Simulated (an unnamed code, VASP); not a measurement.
**One calculation of Ge, two programs**

Contents of POSCAR:

```
Ge
1.0
    5.6750053739      0.0000000000      0.0000000000
    0.0000000000     -5.6750053739      0.0000000000
    0.0000000000      0.0000000000     -5.6750053739
Ge
8
Direct
    0.5000000000      0.0000000000      0.0000000000
    0.0000000000      0.5000000000      0.0000000000
    0.0000000000      0.0000000000      0.5000000000
    0.5000000000      0.5000000000      0.5000000000
    0.7500000000      0.7500000000      0.7500000000
    0.2500000000      0.2500000000      0.7500000000
    0.2500000000      0.7500000000      0.2500000000
    0.7500000000      0.2500000000      0.2500000000
```

INCAR.step1

```
  ALGO = Normal
  EDIFF = 1E-4
  ENCUT = 520
  GGA = PE
  ISMEAR = 0
  LASPH = True
  LCHARG = False
  LREAL = False
  LWAVE = True
  NBANDS = 66
  NELM = 80
  PREC = Accurate
  SIGMA = 0.03
```

The input INCAR.step2:

```
  ALGO = Normal
  EDIFF = 1E-6
  ENCUT = 520
  ISIF = 2
  ISMEAR = 0
  ISTART = 1
  LASPH = True
  LCHARG = False
  LMIXTAU = True
  LREAL = False
  LWAVE = False
  METAGGA = R2SCAN
  NBANDS = 66
  NELM = 80
  PREC = Accurate
  SIGMA = 0.03
```

Contents of KPOINTS:

```
k-points
0
Gamma
  6 6 6
```

Input for the unnamed code:

```yaml
crystal:
  lattice:
    - [5.6750053739, 0.0, 0.0]
    - [0.0, -5.6750053739, 0.0]
    - [0.0, 0.0, -5.6750053739]
  atoms:
    - { symbol: Ge, position: [0.5, 0.0, 0.0] }
    - { symbol: Ge, position: [0.0, 0.5, 0.0] }
    - { symbol: Ge, position: [0.0, 0.0, 0.5] }
    - { symbol: Ge, position: [0.5, 0.5, 0.5] }
    - { symbol: Ge, position: [0.75, 0.75, 0.75] }
    - { symbol: Ge, position: [0.25, 0.25, 0.75] }
    - { symbol: Ge, position: [0.25, 0.75, 0.25] }
    - { symbol: Ge, position: [0.75, 0.25, 0.25] }
basis:
  ecutwfc: 500
kpoints:
  mp_grid: { grid: [6, 6, 6] }
hamiltonian:
  xc: r2scan
scf:
  occupations: { method: gaussian, width: 0.03 }
output:
  forces: true
  stress: true
  eigenvalues: true
```

Alike in both runs: task single point; functional r2SCAN; k mesh 6 × 6 × 6; occupations gaussian, width 0.03 eV; no spin polarisation.

```csv
,VASP,unnamed code
version,VASP 6.6.1,unnamed code
potentials or method,"VASP PAW PBE potentials, release 64 (Ge_d)","scalar-relativistic, plane waves, PAW"
plane-wave cutoff (eV),520,500
valence electrons in the cell,112,112
```

|  | VASP | unnamed code | unnamed code less VASP |
| --- | --- | --- | --- |
| gap on the k mesh at the Fermi level (eV) | 0.32 | 0.35 | +0.038 |
| least direct gap on the mesh (eV) | 0.32 | 0.35 | +0.038 |
| pressure (GPa) | 0.0 | 0.0 | -0.05 |

VASP's potentials were made for PBE, not for r2SCAN.

Time and hardware:

- unnamed code: 54 s of wall time on 1 thread of an Intel Xeon at 2.5 GHz (Skylake/Cascade Lake), started by `dft run input.yaml --threads 1 --pin off --max-ram 2560MiB --backend cpu --events-out ev --progress --plain --runs-dir out`.

Each run was timed once on a host shared with other jobs, which can slow it. A run may also have computed things that aren't shown. The unnamed code was a development build. These times show the scale of the cost.
